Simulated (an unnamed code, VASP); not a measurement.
# AlN: VASP beside the unnamed code

```
CELL_PARAMETERS angstrom
-1.65675 2.86957 0.00000
0.00000 0.00000 4.18746
4.97025 2.86957 0.00000
ATOMIC_POSITIONS crystal
Al 0.42022 0.75000 0.11472
Al 0.00000 0.75000 0.66667
Al 0.00000 0.25000 0.33333
Al 0.50000 0.25000 0.83333
N 0.50000 0.25000 0.16667
N 0.00000 0.25000 0.66667
N 0.00000 0.75000 0.33333
N 0.50000 0.75000 0.83333
```

Alike in both runs: task single point; functional PBE; k mesh 8 × 6 × 4; occupations gaussian, width 0.05 eV; no spin polarisation.

|  | VASP | unnamed code |
| --- | --- | --- |
| version | VASP 6.6.1 | unnamed code |
| potentials or method | VASP PAW PBE potentials, release 64 (Al, N) | scalar-relativistic, plane waves, PAW |
| plane-wave cutoff (eV) | 520 | 420 |
| valence electrons in the cell | 32 | 32 |

|  | VASP | unnamed code | unnamed code less VASP |
| --- | --- | --- | --- |
| gap on the k mesh at the Fermi level (eV) | 2.69 | 2.68 | -0.007 |
| least direct gap on the mesh (eV) | 2.69 | 2.68 | -0.007 |
| pressure (GPa) | 5.4 | 5.6 | +0.13 |
| traceless stress, the component that is largest in VASP (GPa) | 10.81 | 10.79 | -0.015 |
| rms of the force components (eV/Å) | 2.199 | 2.195 | -0.0042 |

Atom by atom the forces differ by 0.007 eV/Å (rms over components). The functional is the same, so the differences come from potentials, cutoffs and numerics.

Cost of the runs:

- unnamed code: 11 s of wall time on 2 threads of an Arm Neoverse N1, started by `dft run input.yaml --threads 2 --pin off --max-ram 4096MiB --backend cpu --events-out ev --progress --plain --runs-dir out`.

Each time is that of a single run on a host shared with other jobs, which can slow it. A run may also have computed things that aren't shown. The unnamed code was a development build. These times show the scale of the cost.
